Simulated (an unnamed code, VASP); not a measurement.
**HgC2S2N2: VASP beside the unnamed code**

```
Hg C S N
1.0
     5.36520   -1.97303    0.06257
     5.36520    1.97303    0.06257
    -0.51047    0.00000    6.31462
Hg C S N
1 2 2 2
Direct
  0.00000 0.00000 0.00000
  0.26473 0.26473 0.22266
  0.73527 0.73527 0.77734
  0.12951 0.12951 0.33095
  0.87049 0.87049 0.66905
  0.36239 0.36239 0.15084
  0.63761 0.63761 0.84916
```

Alike in both runs: task single point; functional PBE0; k mesh 4 × 4 × 2; no spin polarisation.

|  | VASP | unnamed code |
| --- | --- | --- |
| version | VASP 6.6.1 | unnamed code |
| potentials or method | VASP PAW PBE potentials, release 64 (Hg, C, S, N) | plane waves, PAW |
| plane-wave cutoff (eV) | 520 | 420 |
| occupations | gaussian, width 0.01 eV | fixed |
| valence electrons in the cell | 42 | 50 |

The unnamed code gave:

| Quantity | Value |
| --- | --- |
| gap on the k mesh at the Fermi level (eV) | 4.16 |
| pressure (GPa) | 0.7 |
| traceless stress, the component that is largest in VASP (GPa) | -1.38 |
| rms of the force components (eV/Å) | 0.403 |

**Question.** Estimate VASP's values.

**Answer.** gap on the k mesh at the Fermi level (eV): 4.19; pressure (GPa): 0.8; traceless stress, the component that is largest in VASP (GPa): -1.17; rms of the force components (eV/Å): 0.178.

Atom by atom the forces differ by 0.265 eV/Å (rms over components). One of these differences is far larger than is usual between the two programs; its cause wasn't traced. VASP's potentials hold 42 valence electrons a cell and the unnamed code's 50, so a difference there can come from the potentials and not from the codes. The unnamed code's warnings: stress exchange threshold loose, stress scf threshold loose.

The k mesh is coarse, so the values compare programs but aren't converged. Neither program's run includes spin-orbit coupling.

Time and hardware:

- unnamed code: 54 s of wall time on 1 NVIDIA H100 GPU, with 2 threads of an AMD EPYC 7R13 (Zen 3).

Each time is that of a single run on a host shared with other jobs, which can slow it. A time includes anything else that the run computed. The unnamed code was a development build.
